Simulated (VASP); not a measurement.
# MgO in VASP: single point with PBE+D3(BJ)

Aim: the single point of MgO with PBE+D3(BJ).

Program: VASP 6.6.1. These are calculated values, not measurements. Logs are shortened: lines on timing, memory, paths and dates and some standing lists are left out, and cuts for length are marked.

## 1. The cell of the first run

The cell holds a slab with vacuum, 4 atoms: a = 3.295 Å, b = 3.295 Å, c = 17.500 Å, α = 90.00°, β = 90.00°, γ = 120.00°.

## 2. Single point, PBE+D3(BJ)

File INCAR:

```
SYSTEM = MgO
PREC     = Accurate       ! precision mode
ENCUT    = 520            ! plane-wave cutoff, eV
EDIFF    = 1E-6           ! SCF threshold, eV
ISMEAR   = 0              ! smearing method
SIGMA    = 0.05           ! smearing width, eV
LREAL    = .FALSE.        ! projectors in reciprocal space
LASPH    = .TRUE.         ! aspherical terms in the spheres
NELM     = 120            ! most SCF steps
ALGO     = Normal         ! electronic algorithm
ISIF     = 2              ! what is computed and relaxed
LWAVE    = .FALSE.        ! write WAVECAR
LCHARG   = .FALSE.        ! write CHGCAR
LDIPOL   = .TRUE.       
IDIPOL   = 3            
DIPOL    = 0.5 0.5 0.383
GGA      = PE             ! functional
IVDW     = 12             ! dispersion correction
NBANDS   = 16             ! bands
GGA_COMPAT= .FALSE.      
NELMDL   = -8
```

File KPOINTS:

```
Automatic mesh
0
G
  9 9 1
  0 0 0
```

File POSCAR:

```
MgO
1.0
    3.2945170974      0.0000000000      0.0000000000
   -1.6472585487      2.8531354995      0.0000000000
    0.0000000000      0.0000000000     17.5000000000
Mg O
2 2
Direct
    0.3333333333      0.6666666667      0.2571428571
    0.5000000000      1.3333333333      0.5085714286
    0.6666666667      0.3333333333      0.2571428571
    0.8333333333      1.0000000000      0.5085714286
```

Potentials or basis: VASP PAW PBE potentials, release 64 (Mg, O).

Launch:

```sh
cat potpaw_PBE.64/Mg/POTCAR potpaw_PBE.64/O/POTCAR > POTCAR
mpirun -np 1 vasp_std > vasp.out
```

OUTCAR:

```text
SYSTEM = MgO
   PREC = Accurate
   ENCUT = 520
   EDIFF = 1E-6
   ISMEAR = 0
   LREAL = .FALSE.
   LASPH = .TRUE.
   NELM = 120
   ISIF = 2
   GGA = PE
   IVDW = 12
   NELMDL = -8
 IVDW          = 12

 ion  position               nearest neighbor table
   1  0.333  0.667  0.257-   3 1.90   3 1.90   3 1.90
   2  0.500  0.333  0.509-   4 1.90   4 1.90   4 1.90
   3  0.667  0.333  0.257-   1 1.90   1 1.90   1 1.90
   4  0.833  0.000  0.509-   2 1.90   2 1.90   2 1.90

  LATTYP: Found a hexagonal cell.
 ALAT       =     3.2945170974
 C/A-ratio  =     5.3118558753

  Lattice vectors:

 A1 = (   3.2945170974,   0.0000000000,   0.0000000000)
 A2 = (  -1.6472585487,   2.8531354995,   0.0000000000)
 A3 = (   0.0000000000,   0.0000000000,  17.5000000000)

Analysis of symmetry for initial positions (statically):
=====================================================================
 Subroutine PRICEL returns:
 Original cell was already a primitive cell.

 Routine SETGRP: Setting up the symmetry group for a
 hexagonal supercell.

 Subroutine GETGRP returns: Found  1 space group operations
 (whereof  1 operations were pure point group operations)
 out of a pool of 24 trial point group operations.

The static configuration has the point symmetry C_1 .

Analysis of symmetry for dynamics (positions and initial velocities):
=====================================================================
 Subroutine PRICEL returns:
 Original cell was already a primitive cell.

 Routine SETGRP: Setting up the symmetry group for a
 hexagonal supercell.

 Subroutine GETGRP returns: Found  1 space group operations
 (whereof  1 operations were pure point group operations)
 out of a pool of 24 trial point group operations.

The dynamic configuration has the point symmetry C_1 .

 Subroutine INISYM returns: Found  1 space group operations
 (whereof  1 operations are pure point group operations),
 and found     1 'primitive' translations

----------------------------------------------------------------------------------------

                                     Primitive cell

  volume of cell :     164.4948

  direct lattice vectors                    reciprocal lattice vectors
     3.294517097  0.000000000  0.000000000     0.303534621  0.175245795  0.000000000
    -1.647258549  2.853135500  0.000000000     0.000000000  0.350491591  0.000000000
     0.000000000  0.000000000 17.500000000     0.000000000  0.000000000  0.057142857

  length of vectors
     3.294517097  3.294517097 17.500000000     0.350491591  0.350491591  0.057142857

  position of ions in fractional coordinates (direct lattice)
     0.333333333  0.666666667  0.257142857
     0.500000000  0.333333333  0.508571429
     0.666666667  0.333333333  0.257142857
     0.833333333  0.000000000  0.508571429

  ion indices of the primitive-cell ions
   primitive index   ion index
                 1           1
                 2           2
                 3           3
                 4           4

----------------------------------------------------------------------------------------

 KPOINTS: Automatic mesh

Automatic generation of k-mesh.
 Grid dimensions read from file:
 generate k-points for:    9    9    1

 Generating k-lattice:

  Cartesian coordinates                     Fractional coordinates (reciprocal lattice)
     0.033726069  0.019471755  0.000000000     0.111111111  0.000000000  0.000000000
     0.000000000  0.038943510  0.000000000     0.000000000  0.111111111  0.000000000
     0.000000000  0.000000000  0.057142857     0.000000000  0.000000000  1.000000000

  Length of vectors
     0.038943510  0.038943510  0.057142857

  Shift w.r.t. Gamma in fractional coordinates (k-lattice)
     0.000000000  0.000000000  0.000000000

 Subroutine IBZKPT returns following result:
 ===========================================

 Found     41 irreducible k-points:

 Following reciprocal coordinates:
            Coordinates               Weight
  0.000000  0.000000  0.000000      1.000000
  0.111111  0.000000  0.000000      2.000000
  0.000000  0.111111  0.000000      2.000000
 -0.111111  0.111111  0.000000      2.000000
  0.222222  0.000000  0.000000      2.000000
  0.000000  0.222222  0.000000      2.000000
[... 16 lines left out ...]
  0.333333  0.111111  0.000000      2.000000
 -0.111111  0.444444  0.000000      2.000000
 [... further k-points ...]
   k-points           NKPTS =     41   k-points in BZ     NKDIM =     41   number of bands    NBANDS=     16
   number of dos      NEDOS =    301   number of ions     NIONS =      4
   total plane-waves  NPLWV = 109760
   dimension x,y,z NGX =    28 NGY =   28 NGZ =  140
   dimension x,y,z NGXF=    56 NGYF=   56 NGZF=  280
   ions per type =               2   2
   NGX,Y,Z   is equivalent  to a cutoff of  14.13, 14.13, 13.30 a.u.
   NGXF,Y,Z  is equivalent  to a cutoff of  28.26, 28.26, 26.60 a.u.
 SYSTEM =  MgO
   PREC   = accura    normal or accurate (medium, high low for compatibility)
   ISTART =      0    job   : 0-new  1-cont  2-samecut
   ICHARG =      2    charge: 1-file 2-atom 10-const
   ISPIN  =      1    spin polarized calculation?
   LNONCOLLINEAR =      F non collinear calculations
   LSORBIT =      F    spin-orbit coupling
   LASPH  =      T    aspherical Exc in radial PAW
   ENCUT  =  520.0 eV  38.22 Ry    6.18 a.u.   6.13  6.13 32.54*2*pi/ulx,y,z
   NELM   =    120;   NELMIN=  2; NELMDL= -8     # of ELM steps
   EDIFF  = 0.1E-05   stopping-criterion for ELM
   LREAL  =      F    real-space projection
   EDIFFG = 0.1E-04   stopping-criterion for IOM
   NSW    =      0    number of steps for IOM
   IBRION =     -1    ionic relax: 0-MD 1-quasi-New 2-CG
   NFREE  =      0    steps in history (QN), initial steepest desc. (CG)
   ISIF   =      2    stress and relaxation
   ISYM   =      2    0-nonsym 1-usesym 2-fastsym
   POTIM  = 0.5000    time-step for ionic-motion
   TEBEG  =    0.0;   TEEND  =   0.0 temperature during run
   PSTRESS=    0.0 pullay stress
   NELECT =      16.0000    total number of electrons
   NUPDOWN=      -1.0000    fix difference up-down
   EMIN   =  10.00;   EMAX   =-10.00  energy-range for DOS
   EFERMI =   0.00;   METHOD = LEGACY
   ISMEAR =     0;   SIGMA  =   0.05  broadening in eV -4-tet -1-fermi 0-gaus
   EFERMI_NEDOS =   21; number of points for ismear=-14 and -15
   IALGO  =     38    algorithm
   IMIX   =      4    mixing-type and parameters
     AMIX     =   0.40;   BMIX     =  1.00
     AMIX_MAG =   1.60;   BMIX_MAG =  1.00
  volume/ion in A,a.u.               =      41.12       277.52
  Fermi-wavevector in a.u.,A,eV,Ry     =   0.752889  1.422753  7.712345  0.566841
  Thomas-Fermi vector in A             =   1.850203
   LORBIT       =      0    0 simple, 1 ext, 2 COOP (PROOUT), +10 PAW based schemes
   GGA     = PE    functional components
   LHFCALC =     F    Hartree Fock is set to
   AEXX    =    0.0000 exact exchange contribution
   IVDW    =    12    specifies the selected vdW correction
   LEPSILON=     F    determine dielectric tensor
   LRPA    =     F    only Hartree local field effects (RPA)
 non-spin polarized calculation
 Gauss-broadening in eV      SIGMA  =   0.05
  energy-cutoff  :      520.00
  volume of cell :      164.49
 maximum number of plane-waves:      4470
 NGX is ok and might be reduce to    28
   NGX = 13   NGY = 13   NGZ = 65

 dipolmoment           0.000000      0.000000     -0.000002 electrons x Angstroem

 number of electron      15.9999998 magnetization

 dipolmoment           0.000000      0.000000      0.000868 electrons x Angstroem

 Free energy of the ion-electron system (eV)
  ---------------------------------------------------
  ext. energy  EPLUGINS =         0.00000000
  ---------------------------------------------------
  free energy    TOTEN  =       -21.97832686 eV

  energy without entropy =      -21.97832686  energy(sigma->0) =      -21.97832686

 E-fermi :  -3.4242     XC(G=0):  -3.8669

 val. band max:       -3.6430137814   @ k =   0.3333   0.3333   0.0000
 cond. band min:      -0.6358496756   @ k =   0.0000   0.0000   0.0000
 fundamental gap:      3.0071641057
 Fermi energy:        -3.4241621638

 k-point     1 :       0.0000    0.0000    0.0000
  band No.  band energies     occupation
      1     -19.0180      2.00000
      2     -19.0009      2.00000
      3      -4.7984      2.00000
      4      -4.4522      2.00000
      5      -3.9958      2.00000
      6      -3.9953      2.00000
[... 8 lines left out ...]
     15       4.9052      0.00000
     16       7.6429      0.00000

 k-point     2 :       0.1111    0.0000    0.0000
  band No.  band energies     occupation
      1     -18.9718      2.00000
      2     -18.9548      2.00000
      3      -4.7033      2.00000
      4      -4.3912      2.00000
      5      -4.3199      2.00000
      6      -4.2809      2.00000
[... 8 lines left out ...]
     15       5.1407      0.00000
     16       7.8330      0.00000

 k-point     3 :       0.0000    0.1111    0.0000
  band No.  band energies     occupation
      1     -18.9718      2.00000
      2     -18.9548      2.00000
      3      -4.7032      2.00000
      4      -4.3925      2.00000
      5      -4.3172      2.00000
      6      -4.2811      2.00000
[... 8 lines left out ...]
     15       5.1411      0.00000
     16       7.8344      0.00000

 k-point     4 :      -0.1111    0.1111    0.0000
  band No.  band energies     occupation
      1     -18.9718      2.00000
      2     -18.9548      2.00000
      3      -4.7032      2.00000
      4      -4.3931      2.00000
      5      -4.3160      2.00000
      6      -4.2811      2.00000
[... 8 lines left out ...]
     15       5.1413      0.00000
     16       7.8379      0.00000

 k-point     5 :       0.2222    0.0000    0.0000
  band No.  band energies     occupation
      1     -18.8524      2.00000
      2     -18.8359      2.00000
      3      -5.0028      2.00000
      4      -4.9565      2.00000
      5      -4.4278      2.00000
      6      -4.1598      2.00000
[... 8 lines left out ...]
     15       5.7792      0.00000
     16       7.9056      0.00000

 k-point     6 :       0.0000    0.2222    0.0000
  band No.  band energies     occupation
      1     -18.8524      2.00000
      2     -18.8359      2.00000
      3      -4.9987      2.00000
      4      -4.9595      2.00000
      5      -4.4260      2.00000
      6      -4.1613      2.00000
[... 8 lines left out ...]
     15       5.7844      0.00000
     16       7.8834      0.00000
[... 267 lines left out ...]
 k-point    21 :       0.1111    0.2222    0.0000
  band No.  band energies     occupation
      1     -18.7588      2.00000
      2     -18.7427      2.00000
      3      -5.3477      2.00000
      4      -5.3080      2.00000
      5      -4.2372      2.00000
      6      -4.2233      2.00000
[... 8 lines left out ...]
     15       6.3550      0.00000
     16       7.3688      0.00000

 k-point    22 :       0.3333   -0.1111    0.0000
  band No.  band energies     occupation
      1     -18.7588      2.00000
      2     -18.7427      2.00000
      3      -5.3507      2.00000
      4      -5.3052      2.00000
      5      -4.2378      2.00000
      6      -4.2239      2.00000
[... 8 lines left out ...]
     15       6.3391      0.00000
     16       7.3702      0.00000

 k-point    23 :       0.3333    0.1111    0.0000
  band No.  band energies     occupation
      1     -18.6412      2.00000
      2     -18.6254      2.00000
      3      -5.7657      2.00000
      4      -5.7210      2.00000
      5      -4.3612      2.00000
      6      -4.3450      2.00000
[... 8 lines left out ...]
     15       6.1044      0.00000
     16       6.6215      0.00000

 k-point    24 :      -0.1111    0.4444    0.0000
  band No.  band energies     occupation
      1     -18.6412      2.00000
      2     -18.6255      2.00000
      3      -5.7580      2.00000
      4      -5.7265      2.00000
      5      -4.3620      2.00000
      6      -4.3457      2.00000
[... 8 lines left out ...]
     15       6.1234      0.00000
     16       6.4369      0.00000

 [... further k-points ...]

------------------------ aborting loop because EDIFF is reached ----------------------------------------

 vacuum level on the upper side and lower side of the slab       (xc-potential included)        -0.010        -0.025

 Edisp (eV)   -0.40359

 E8    (eV) :    -0.1620

  FORCE on cell =-STRESS in cart. coord.  units (eV):
  Direction    XX          YY          ZZ          XY          YZ          ZX
  --------------------------------------------------------------------------------------
  -------------------------------------------------------------------------------------
  Total      -0.12767    -0.11646    -0.41902    -0.02961    -0.02073     0.03589
  in kB      -1.24351    -1.13430    -4.08121    -0.28840    -0.20194     0.34956
  external pressure =       -2.15 kB  Pullay stress =        0.00 kB

 VOLUME and BASIS-vectors are now :
 -----------------------------------------------------------------------------
  energy-cutoff  :      520.00
  volume of cell :      164.49
      direct lattice vectors                 reciprocal lattice vectors
     3.294517097  0.000000000  0.000000000     0.303534621  0.175245795  0.000000000
    -1.647258549  2.853135500  0.000000000     0.000000000  0.350491591  0.000000000
     0.000000000  0.000000000 17.500000000     0.000000000  0.000000000  0.057142857

 POSITION                                       TOTAL-FORCE (eV/Angst)
 -----------------------------------------------------------------------------------
     -0.00000      1.90209      4.50000         0.000372      0.003221      0.076850
      1.09817      0.95105      8.90000         0.008531     -0.001491     -0.081487
      1.64726      0.95105      4.50000        -0.008562      0.001481      0.007240
      2.74543      0.00000      8.90000        -0.000341     -0.003211     -0.002603
 -----------------------------------------------------------------------------------
    total drift:                                0.000203      0.000025      0.000345

  FREE ENERGIE OF THE ION-ELECTRON SYSTEM (eV)
  ---------------------------------------------------
  free  energy   TOTEN  =       -22.3819201721 eV

  energy  without entropy=      -22.3819201721  energy(sigma->0) =      -22.38192017

 vacuum level on the upper side and lower side of the slab         1.867         1.852
```

It took 2.9 min on 1 thread of AMD EPYC 7R43 (Zen 3), shared host; peak memory 0.3 GiB.

Results:

| Quantity | Value |
| --- | --- |
| Free energy | -22.3819 eV |
| Largest force | 0.082 eV/Å |
| Band gap on the k mesh | 3.01 eV, indirect (least direct gap 3.34 eV) |
| Dispersion energy per atom | -0.101 eV |

Forces on the atoms (eV/Å):
```
Mg   0.000  0.003  0.077
Mg   0.009 -0.001 -0.081
O   -0.009  0.001  0.007
O    0.000 -0.003 -0.003
```
